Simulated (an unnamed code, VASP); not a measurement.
Rh in VASP and in the unnamed code

INCAR

```
PREC = Accurate
ENCUT = 520
EDIFF = 1E-7
ISMEAR = -1
SIGMA = 0.08
LREAL = F
LASPH = T
NELM = 60
ALGO = Normal
ISIF = 2
LWAVE = F
LCHARG = F
GGA = PE
NBANDS = 22
```

File KPOINTS:

```
Automatic mesh
0
Gamma
  18 18 18
```

File POSCAR:

```
Rh
1.0
   -2.0932058434      2.0932058434      1.1584555263
    2.0932058434     -2.0932058434      1.1584555263
    2.0932058434      2.0932058434     -1.1584555263
Rh
2
Direct
   -0.3750000000     -0.1250000000     -0.2500000000
    0.3750000000      0.1250000000      0.2500000000
```

Input for the unnamed code:

```yaml
crystal:
  lattice:
    - [-2.0932058434, 2.0932058434, 1.1584555263]
    - [2.0932058434, -2.0932058434, 1.1584555263]
    - [2.0932058434, 2.0932058434, -1.1584555263]
  atoms:
    - { symbol: Rh, position: [-0.375, -0.125, -0.25] }
    - { symbol: Rh, position: [0.375, 0.125, 0.25] }
kpoints:
  mp_grid: { grid: [18, 18, 18] }
  band_path:
    path:
      - [0.0, 0.0, 0.0]
      - [0.0, 0.0, 0.5]
      - [-0.5, 0.5, 0.5]
      - [0.0, 0.0, 0.0]
      - [0.3265728591, 0.3265728591, -0.3265728591]
      - [-0.3265728591, 0.6734271409, 0.3265728591]
      - [-0.5, 0.5, 0.5]
      - [0.0, 0.0, 0.5]
      - [0.25, 0.25, 0.25]
    npoints: 8
scf:
  occupations: { method: fermi_dirac, width: 0.08 }
hamiltonian:
  xc: pbe
  pseudopotentials: { kind: paw }
output:
  forces: true
  stress: true
  eigenvalues: true
  populations: true
  dos: { projected: true, de: 0.2, e_range: [-14, 8] }
  write_density: true
  write_potential: true
  elf: true
  volumetric_format: npy
```

Change from the starting cell: volume scaled by 0.65, PAW files.

Alike in both runs: task single point; functional PBE; k mesh 18 × 18 × 18; occupations fermi-dirac, width 0.08 eV; no spin polarisation.

```csv
,VASP,unnamed code
version,VASP 6.6.1,unnamed code
potentials or method,"VASP PAW PBE potentials, release 64 (Rh_pv)","PAW with the unnamed code's default frozen-core files, scalar-relativistic"
plane-wave cutoff (eV),520,420
valence electrons in the cell,30,34
```

The unnamed code gave:

- pressure (GPa): 251.9
- traceless stress, the component that is largest in VASP (GPa): -0.02

Q: Which values does VASP return?

A: Pressure (GPa): 254.9; traceless stress, the component that is largest in VASP (GPa): -0.99.

Both programs put the cell under a high pressure, so it lies far from rest at this level. VASP's potentials hold 30 valence electrons a cell and the unnamed code's 34, so a difference there can come from the potentials and not from the codes.

Noted on VASP's run: the cell as given lies far from equilibrium.

Time and hardware:

|  | VASP | unnamed code |
| --- | --- | --- |
| wall time | not given | 16 s |
| run on | 1 core | 1 thread |
| processor | virtual AMD Turin | Arm Neoverse V1 |
| launch command | `mpirun -np 1 vasp_std > vasp.out` | `dft run input.yaml --threads 1 --pin off --max-ram 2048MiB --backend cpu --events-out ev --progress --plain --runs-dir out` |

Each run was timed once on a host shared with other jobs, which can slow it. A time includes anything else that the run computed. The unnamed code was a development build. These times show the scale of the cost.
